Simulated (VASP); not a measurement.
# Mg16O15 (a cell with a defect) in VASP: further runs

Runs on Mg16O15 (a cell with a defect). Level: PBE. Tasks: single point.

Everything below comes from runs of VASP 6.6.1. Logs are shortened: lines on timing, memory, paths and dates and some standing lists are left out, and cuts for length are marked.

## (1) The cell of the first run

The cell holds a defect, 31 atoms: a = 7.369 Å, b = 7.369 Å, c = 7.369 Å, α = 109.47°, β = 109.47°, γ = 109.47°.

## (2) Single point, PBE

Contents of INCAR:

```
PREC = Accurate
ENCUT = 520
EDIFF = 1E-6
ISMEAR = -1
SIGMA = 0.01
LREAL = Auto
LASPH = T
NELM = 120
ALGO = Normal
ISIF = 2
LWAVE = F
LCHARG = T
GGA = PE
LELF = T
LVHAR = T
NBANDS = 82
GGA_COMPAT = F
```

Contents of KPOINTS:

```
Automatic mesh
0
Gamma
  1 1 1
  0.25 0.25 0.25
```

Contents of POSCAR:

```
Mg16O15
1.0
   -4.2543812300      4.2543812300      4.2543812300
    4.2543812300     -4.2543812300      4.2543812300
    4.2543812300      4.2543812300     -4.2543812300
Mg O
16 15
Direct
    0.0100860731      0.0129036391      0.0126951481
   -0.0039744910      0.2483657300      0.7478658653
    0.0118722318      0.4976823621      0.4974698753
   -0.0039823653      0.7480457975      0.2481725174
    0.2481698143     -0.0036457711      0.7527295573
    0.2547209433      0.2347813809      0.5182106118
    0.2547223536      0.5183966553      0.2346202529
    0.2481715772      0.7529150132     -0.0038151259
    0.5012813579      0.0007082111      0.5008046728
    0.4951874047      0.2546846278      0.2544925905
    0.5012737187      0.5010004710      0.0005322748
    0.4931004972      0.7383161805      0.7381299019
    0.7395946273     -0.0076089796      0.2473776898
    0.7395135344      0.2475545662     -0.0078620129
    0.7548003638      0.5053469315      0.7493820670
    0.7548269246      0.7495976095      0.5051638261
   -0.0063405225     -0.0039623859      0.4983184123
    0.1184537710      0.3126908305      0.3124690591
   -0.0063286524      0.4984989321     -0.0041265695
    0.0062209987      0.7534907726      0.7532845147
    0.2505091675     -0.0081016482      0.2492101536
    0.2504928314      0.2494245209     -0.0082841659
    0.2507800647      0.5022284992      0.7614513897
    0.2507617306      0.7616243879      0.5020044948
    0.5023262807      0.0015670904      0.0013556613
    0.5027520771      0.2497172779      0.7538451132
    0.5027383265      0.7540523114      0.2494975045
    0.7527738646      0.0054893999      0.7568621207
    0.7525453942      0.2476519952      0.4960020943
    0.7525448066      0.4961903708      0.2474398610
    0.7527635223      0.7570407601      0.0052679811
```

Potentials or basis: VASP PAW PBE potentials, release 64 (Mg, O).

Launch:

```bash
$ cat potpaw_PBE.64/Mg/POTCAR potpaw_PBE.64/O/POTCAR > POTCAR
$ mpirun -np 1 vasp_std > vasp.out
```

OUTCAR:

```text
PREC = Accurate
   ENCUT = 520
   EDIFF = 1E-6
   ISMEAR = -1
   LREAL = Auto
   LASPH = T
   NELM = 120
   ISIF = 2
   GGA = PE

 ion  position               nearest neighbor table
   1  0.010  0.013  0.013-  22 2.12  21 2.12  28 2.15  31 2.15  18 2.19  20 2.19  10 2.92   5 3.00
                             8 3.00   2 3.01   4 3.01  13 3.04  14 3.04   7 3.05   6 3.05  16 3.05
   2  0.996  0.248  0.748-  29 2.10  28 2.11  23 2.11  22 2.12  17 2.13  19 2.13   7 2.93   6 2.94
                             9 2.98  15 3.00  16 3.00   3 3.01  13 3.01   1 3.01  14 3.01   5 3.03
   3  0.012  0.498  0.497-  24 2.13  23 2.13  18 2.13  30 2.16  29 2.16  20 2.20  12 2.90   5 3.00
                             8 3.00   4 3.01   2 3.01  13 3.04  14 3.04   7 3.05   6 3.05  16 3.06
   4  0.996  0.748  0.248-  30 2.10  31 2.11  24 2.11  21 2.12  19 2.13  17 2.13   6 2.93   7 2.94
                            11 2.98  16 3.00  15 3.00   3 3.01  14 3.01   1 3.01  13 3.01   8 3.03
   5  0.248  0.996  0.753-  20 2.06  24 2.08  22 2.09  25 2.12  26 2.16  17 2.16   6 2.85   8 2.93
                            14 2.96  16 2.97   1 3.00   3 3.00  10 3.02  12 3.03   2 3.03   4 3.04
   6  0.255  0.235  0.518-  18 1.89  26 2.00  17 2.05  21 2.17  23 2.19   5 2.85   9 2.90  11 2.91
                             4 2.93   2 2.94  15 3.02  12 3.04  10 3.04   1 3.05   3 3.05  13 3.10
   7  0.255  0.518  0.235-  18 1.89  27 2.00  19 2.05  22 2.17  24 2.19   8 2.85  11 2.90   9 2.91
                             2 2.93   4 2.94  16 3.02  12 3.04  10 3.04   1 3.05   3 3.05  14 3.10
   8  0.248  0.753  0.996-  20 2.07  23 2.08  21 2.09  25 2.12  27 2.16  19 2.16   7 2.85   5 2.93
                            13 2.96  15 2.97   1 3.00   3 3.00  10 3.02  12 3.03   4 3.03   2 3.04
   9  0.501  0.001  0.501-  24 2.09  21 2.10  27 2.12  26 2.13  28 2.14  29 2.14   6 2.90   7 2.91
[... 16 lines left out ...]
  18  0.118  0.313  0.312-   7 1.89   6 1.89   3 2.13   1 2.19  13 2.75  14 2.75
  19  0.994  0.498  0.996-   7 2.05  15 2.09   4 2.13   2 2.13  14 2.13   8 2.16
  20  0.006  0.753  0.753-   5 2.06   8 2.07  16 2.11  15 2.11   1 2.19   3 2.20
  21  0.251  0.992  0.249-   8 2.09   9 2.10   4 2.12   1 2.12  10 2.14   6 2.17
  22  0.250  0.249  0.992-   5 2.09  11 2.10   2 2.12   1 2.12  10 2.14   7 2.17
  23  0.251  0.502  0.761-   8 2.08  11 2.09   2 2.11   3 2.13  12 2.14   6 2.19
  24  0.251  0.762  0.502-   5 2.08   9 2.09   4 2.11   3 2.13  12 2.14   7 2.19
  25  0.502  0.002  0.001-  14 2.10  13 2.10   5 2.12   8 2.12  10 2.18  12 2.20
  26  0.503  0.250  0.754-   6 2.00  14 2.03  11 2.13   9 2.13   5 2.16  15 2.18
  27  0.503  0.754  0.249-   7 2.00  13 2.03   9 2.12  11 2.13   8 2.16  16 2.18
  28  0.753  0.005  0.757-  14 2.09   2 2.11   9 2.14   1 2.15  12 2.17  16 2.17
  29  0.753  0.248  0.496-  13 2.09   2 2.10   9 2.14  10 2.15   3 2.16  15 2.16
  30  0.753  0.496  0.247-  14 2.09   4 2.10  11 2.14  10 2.15   3 2.16  16 2.17
  31  0.753  0.757  0.005-  13 2.09   4 2.11  11 2.14   1 2.15  12 2.16  15 2.17

  LATTYP: Found a body centered cubic cell.
 ALAT       =     8.5087624600

  Lattice vectors:

 A1 = (  -4.2543812300,   4.2543812300,   4.2543812300)
 A2 = (   4.2543812300,  -4.2543812300,   4.2543812300)
 A3 = (   4.2543812300,   4.2543812300,  -4.2543812300)

Analysis of symmetry for initial positions (statically):
=====================================================================
 Subroutine PRICEL returns:
 Original cell was already a primitive cell.

 Routine SETGRP: Setting up the symmetry group for a
 body centered cubic supercell.

 Subroutine GETGRP returns: Found  1 space group operations
 (whereof  1 operations were pure point group operations)
 out of a pool of 48 trial point group operations.

The static configuration has the point symmetry C_1 .

Analysis of symmetry for dynamics (positions and initial velocities):
=====================================================================
 Subroutine PRICEL returns:
 Original cell was already a primitive cell.

 Routine SETGRP: Setting up the symmetry group for a
 body centered cubic supercell.

 Subroutine GETGRP returns: Found  1 space group operations
 (whereof  1 operations were pure point group operations)
 out of a pool of 48 trial point group operations.

The dynamic configuration has the point symmetry C_1 .

 Subroutine INISYM returns: Found  1 space group operations
 (whereof  1 operations are pure point group operations),
 and found     1 'primitive' translations

----------------------------------------------------------------------------------------

                                     Primitive cell

  volume of cell :     308.0131

  direct lattice vectors                    reciprocal lattice vectors
    -4.254381230  4.254381230  4.254381230     0.000000000  0.117525904  0.117525904
     4.254381230 -4.254381230  4.254381230     0.117525904  0.000000000  0.117525904
     4.254381230  4.254381230 -4.254381230     0.117525904  0.117525904  0.000000000
[... 78 lines left out ...]

 Generating k-lattice:

  Cartesian coordinates                     Fractional coordinates (reciprocal lattice)
     0.000000000  0.117525904  0.117525904     1.000000000  0.000000000  0.000000000
     0.117525904  0.000000000  0.117525904     0.000000000  1.000000000  0.000000000
     0.117525904  0.117525904  0.000000000     0.000000000  0.000000000  1.000000000

  Length of vectors
     0.166206727  0.166206727  0.166206727

  Shift w.r.t. Gamma in fractional coordinates (k-lattice)
     0.250000000  0.250000000  0.250000000

 Subroutine IBZKPT returns following result:
 ===========================================

 Found      1 irreducible k-points:

 Following reciprocal coordinates:
            Coordinates               Weight
  0.250000  0.250000  0.250000      2.000000
   k-points           NKPTS =      1   k-points in BZ     NKDIM =      1   number of bands    NBANDS=     82
   number of dos      NEDOS =    301   number of ions     NIONS =     31
   total plane-waves  NPLWV = 175616
   dimension x,y,z NGX =    56 NGY =   56 NGZ =   56
   dimension x,y,z NGXF=   112 NGYF=  112 NGZF=  112
   ions per type =              16  15
   NGX,Y,Z   is equivalent  to a cutoff of  12.63, 12.63, 12.63 a.u.
   NGXF,Y,Z  is equivalent  to a cutoff of  25.27, 25.27, 25.27 a.u.
 SYSTEM =  unknown system
   PREC   = accura    normal or accurate (medium, high low for compatibility)
   ISTART =      0    job   : 0-new  1-cont  2-samecut
   ICHARG =      2    charge: 1-file 2-atom 10-const
   ISPIN  =      1    spin polarized calculation?
   LNONCOLLINEAR =      F non collinear calculations
   LSORBIT =      F    spin-orbit coupling
   LASPH  =      T    aspherical Exc in radial PAW
   ENCUT  =  520.0 eV  38.22 Ry    6.18 a.u.  13.70 13.70 13.70*2*pi/ulx,y,z
   NELM   =    120;   NELMIN=  2; NELMDL= -5     # of ELM steps
   EDIFF  = 0.1E-05   stopping-criterion for ELM
   LREAL  =      T    real-space projection
   EDIFFG = 0.1E-04   stopping-criterion for IOM
   NSW    =      0    number of steps for IOM
   IBRION =     -1    ionic relax: 0-MD 1-quasi-New 2-CG
   NFREE  =      0    steps in history (QN), initial steepest desc. (CG)
   ISIF   =      2    stress and relaxation
   ISYM   =      2    0-nonsym 1-usesym 2-fastsym
   POTIM  = 0.5000    time-step for ionic-motion
   TEBEG  =    0.0;   TEEND  =   0.0 temperature during run
   PSTRESS=    0.0 pullay stress
   NELECT =     122.0000    total number of electrons
   NUPDOWN=      -1.0000    fix difference up-down
   EMIN   =  10.00;   EMAX   =-10.00  energy-range for DOS
   EFERMI =   0.00;   METHOD = LEGACY
   ISMEAR =    -1;   SIGMA  =   0.01  broadening in eV -4-tet -1-fermi 0-gaus
   EFERMI_NEDOS =   21; number of points for ismear=-14 and -15
   IALGO  =     38    algorithm
   IMIX   =      4    mixing-type and parameters
     AMIX     =   0.40;   BMIX     =  1.00
     AMIX_MAG =   1.60;   BMIX_MAG =  1.00
  volume/ion in A,a.u.               =       9.94        67.05
  Fermi-wavevector in a.u.,A,eV,Ry     =   1.202278  2.271977 19.666858  1.445473
  Thomas-Fermi vector in A             =   2.338064
   LORBIT       =      0    0 simple, 1 ext, 2 COOP (PROOUT), +10 PAW based schemes
   GGA     = PE    functional components
   LHFCALC =     F    Hartree Fock is set to
   AEXX    =    0.0000 exact exchange contribution
   IVDW    =     0    specifies the selected vdW correction
   LEPSILON=     F    determine dielectric tensor
   LRPA    =     F    only Hartree local field effects (RPA)
 non-spin polarized calculation
  energy-cutoff  :      520.00
  volume of cell :      308.01
 maximum number of plane-waves:      8280
 NGX is ok and might be reduce to    54
   NGX = 27   NGY = 27   NGZ = 27

 number of electron     122.0000005 magnetization

 Free energy of the ion-electron system (eV)
  ---------------------------------------------------
  ext. energy  EPLUGINS =         0.00000000
  ---------------------------------------------------
  free energy    TOTEN  =      -177.02073057 eV

  energy without entropy =     -177.02073057  energy(sigma->0) =     -177.02073057

 E-fermi :   5.9573     XC(G=0): -10.8166

 val. band max:        5.7149054668   @ k =   0.2500   0.2500   0.2500
 cond. band min:       8.4040579576   @ k =   0.2500   0.2500   0.2500
 fundamental gap:      2.6891524908
 Fermi energy:         5.9573218052

 k-point     1 :       0.2500    0.2500    0.2500
  band No.  band energies     occupation
      1     -13.9045      2.00000
      2     -13.8514      2.00000
      3     -13.7780      2.00000
      4     -13.5710      2.00000
      5     -13.2222      2.00000
      6     -13.1768      2.00000
[... 65 lines left out ...]
     72      12.2077      0.00000
     73      12.2440      0.00000
 [bands above 73 left out]

------------------------ aborting loop because EDIFF is reached ----------------------------------------

  FORCE on cell =-STRESS in cart. coord.  units (eV):
  Direction    XX          YY          ZZ          XY          YZ          ZX
  --------------------------------------------------------------------------------------
  -------------------------------------------------------------------------------------
  Total        1.7966612      6.0098449      6.0128400     -0.0679238     -2.2673052     -0.0689686
  in kB        9.3456080     31.2611277     31.2767075     -0.3533161    -11.7937350     -0.3587510
  external PRESSURE =      23.9611477 kB  Pullay stress =       0.0000000 kB

 VOLUME and BASIS-vectors are now :
 -----------------------------------------------------------------------------
  energy-cutoff  :      520.00
  volume of cell :      308.01
      direct lattice vectors                 reciprocal lattice vectors
    -4.254381230  4.254381230  4.254381230     0.000000000  0.117525904  0.117525904
     4.254381230 -4.254381230  4.254381230     0.117525904  0.000000000  0.117525904
     4.254381230  4.254381230 -4.254381230     0.117525904  0.117525904  0.000000000

 POSITION                                       TOTAL-FORCE (eV/Angst)
 -----------------------------------------------------------------------------------
      0.06600      0.04202      0.04380        -0.047641      0.092313      0.092107
      0.00088      6.36254      2.11241         0.003326      0.079661      0.071498
      4.18325      0.04961      0.05141         0.137815      0.046759      0.046127
      0.00085      2.11079      6.36409         0.001290      0.070877      0.080629
      6.38546      0.01934      2.09228        -0.004100     -0.009062      0.102545
      2.11984      2.28950     -0.12214         0.041511     -0.180983      0.534724
[... 23 lines left out ...]
     -0.03793      2.14333      4.25989        -0.186697      0.137464      0.133859
      0.04061      0.00421      6.40087         0.198503      0.130760      0.141009
 -----------------------------------------------------------------------------------
    total drift:                                0.002372     -0.005942     -0.005853

  FREE ENERGIE OF THE ION-ELECTRON SYSTEM (eV)
  ---------------------------------------------------
  free  energy   TOTEN  =      -177.0207305724 eV

  energy  without entropy=     -177.0207305724  energy(sigma->0) =     -177.02073057
```

Wall time 2.5 min (1 thread of Intel Xeon (Emerald Rapids), shared host); peak memory 0.4 GiB.

What came out:

```yaml
Free_energy: -177.0207 eV
Pressure: 2.4 GPa
Largest_force: 3.817 eV/Å
Band_gap_on_the_k_mesh: 2.69 eV
```

Forces in eV/Å, atoms in the order of the input:
```
Mg  -0.048  0.092  0.092
Mg   0.003  0.080  0.071
Mg   0.138  0.047  0.046
Mg   0.001  0.071  0.081
Mg  -0.004 -0.009  0.103
Mg   0.042 -0.181  0.535
Mg   0.041  0.533 -0.175
Mg  -0.005  0.102 -0.009
Mg   0.003  0.024  0.036
Mg  -0.079  0.181  0.181
Mg   0.004  0.035  0.025
Mg   0.141  0.216  0.217
Mg   0.009  0.214 -0.054
Mg   0.009 -0.050  0.218
Mg   0.004 -0.124  0.057
Mg   0.004  0.056 -0.127
O   -0.008  0.056  0.117
O   -0.161 -2.692 -2.701
O   -0.008  0.113  0.056
O   -0.002  0.114  0.113
O    0.068  0.045  0.132
O    0.064  0.133  0.047
O   -0.114  0.013  0.179
O   -0.112  0.180  0.014
O   -0.002  0.219  0.217
O   -0.004 -0.002 -0.013
O   -0.004 -0.010 -0.002
O    0.197  0.141  0.129
O   -0.187  0.136  0.138
O   -0.187  0.137  0.134
O    0.199  0.131  0.141
```

Caveat: the k points lie up to 1.04 Å⁻¹ apart.

## (3) Single point, PBE

Contents of INCAR:

```
SYSTEM = Mg16O15
  PREC = Accurate
  ENCUT = 520
  EDIFF = 1E-6
  ISMEAR = -1
  SIGMA = 0.01
  LREAL = Auto
  LASPH = .True.
  NELM = 120
  ALGO = Normal
  ISIF = 2
  LWAVE = .False.
  LCHARG = .True.
  GGA = PE
  LELF = .True.
  LVHAR = .True.
  NBANDS = 82
  NELECT = 120.0
  GGA_COMPAT = .False.
```

KPOINTS is that of step 2.

Contents of POSCAR:

```
Mg16O15
1.0
   -4.2543812300      4.2543812300      4.2543812300
    4.2543812300     -4.2543812300      4.2543812300
    4.2543812300      4.2543812300     -4.2543812300
Mg O
16 15
Direct
    0.0098145882      0.0086280467      0.0083476299
   -0.0022455674      0.2499443380      0.7494029866
    0.0112938868      0.5031759930      0.5028916978
   -0.0022560273      0.7496828158      0.2496925975
    0.2461270966     -0.0020134538      0.7504088908
    0.2439713190      0.2281764251      0.5159353103
    0.2439100880      0.5161668363      0.2279238619
    0.2461470760      0.7506575756     -0.0022381633
    0.4989791430      0.0004142788      0.5002765114
    0.4927241793      0.2320873346      0.2318453488
    0.4989717388      0.5005505818      0.0001612455
    0.4910378001      0.7610233604      0.7607885436
    0.7365088671     -0.0115042582      0.2495004426
    0.7364580959      0.2497472470     -0.0118027740
    0.7704586925      0.5039164062      0.7678650134
    0.7704612781      0.7681336776      0.5036510327
   -0.0072841380     -0.0003289550      0.4950127612
    0.1237132903      0.3158255989      0.3153786479
   -0.0072654514      0.4952539244     -0.0005457903
   -0.0104770818      0.7456807062      0.7454069884
    0.2525571739     -0.0063134916      0.2478530820
    0.2525250893      0.2481493648     -0.0065283289
    0.2527540298      0.5070255540      0.7629513728
    0.2527213576      0.7631360060      0.5066987144
    0.5062477676      0.0039389982      0.0036736247
    0.5050593456      0.2594477176      0.7476851105
    0.5050333724      0.7479178118      0.2591925689
    0.7465709649     -0.0053201626      0.7518624512
    0.7464379256      0.2536330060      0.4960775459
    0.7464438019      0.4963435070      0.2533656346
    0.7465648536      0.7521245340     -0.0055902371
```

Potentials or basis: VASP PAW PBE potentials, release 64 (Mg, O).

Launch:

```bash
$ cat potpaw_PBE.64/Mg/POTCAR potpaw_PBE.64/O/POTCAR > POTCAR
$ mpirun -np 1 vasp_std > vasp.out
```

Run time: 2.2 min. Hardware: 1 thread of Intel Xeon 8481C, shared host; peak memory 0.4 GiB.

It converged, with:

| Item | Value |
| --- | --- |
| Free energy | -188.3166 eV |
| Largest force | 2.078 eV/Å |

Forces on the atoms (eV/Å):
```
Mg   0.202  0.035  0.036
Mg   0.003  0.044  0.042
Mg  -0.152  0.007  0.008
Mg  -0.002  0.043  0.043
Mg  -0.003 -0.007  0.028
Mg   0.024 -0.164  0.112
Mg   0.023  0.104 -0.137
Mg  -0.003  0.028 -0.008
Mg  -0.001  0.030  0.031
Mg  -0.248  0.108  0.111
Mg   0.002  0.034  0.027
Mg   0.296  0.134  0.139
Mg   0.006  0.108  0.153
Mg   0.006  0.157  0.110
Mg   0.007  0.092  0.049
Mg   0.006  0.048  0.087
O   -0.003  0.135  0.035
O   -0.115 -1.442 -1.491
O   -0.004  0.024  0.137
O    0.007  0.037  0.036
O    0.099  0.052  0.125
O    0.089  0.126  0.055
O   -0.133  0.027  0.151
O   -0.123  0.153  0.031
O    0.007  0.021  0.022
O   -0.002 -0.034  0.045
O   -0.002  0.045 -0.028
O   -0.019  0.000  0.025
O    0.024  0.028  0.000
O    0.025 -0.001  0.027
O   -0.018  0.026  0.000
```

Levels at points of the mesh, in eV from the Fermi level:
```csv
k point,band 58,band 59,band 60,band 61,band 62,band 63
"(0.25, 0.25, 0.25)",-0.69,-0.55,-0.27,2.70,5.38,6.00
```

Caveat: the k points lie up to 1.04 Å⁻¹ apart, too coarse for converged energies, forces and pressures; the cell carries a net charge on a neutralising background, which shifts energy and pressure; the cell is charged against a uniform background, so pressure and absolute levels hang on convention.
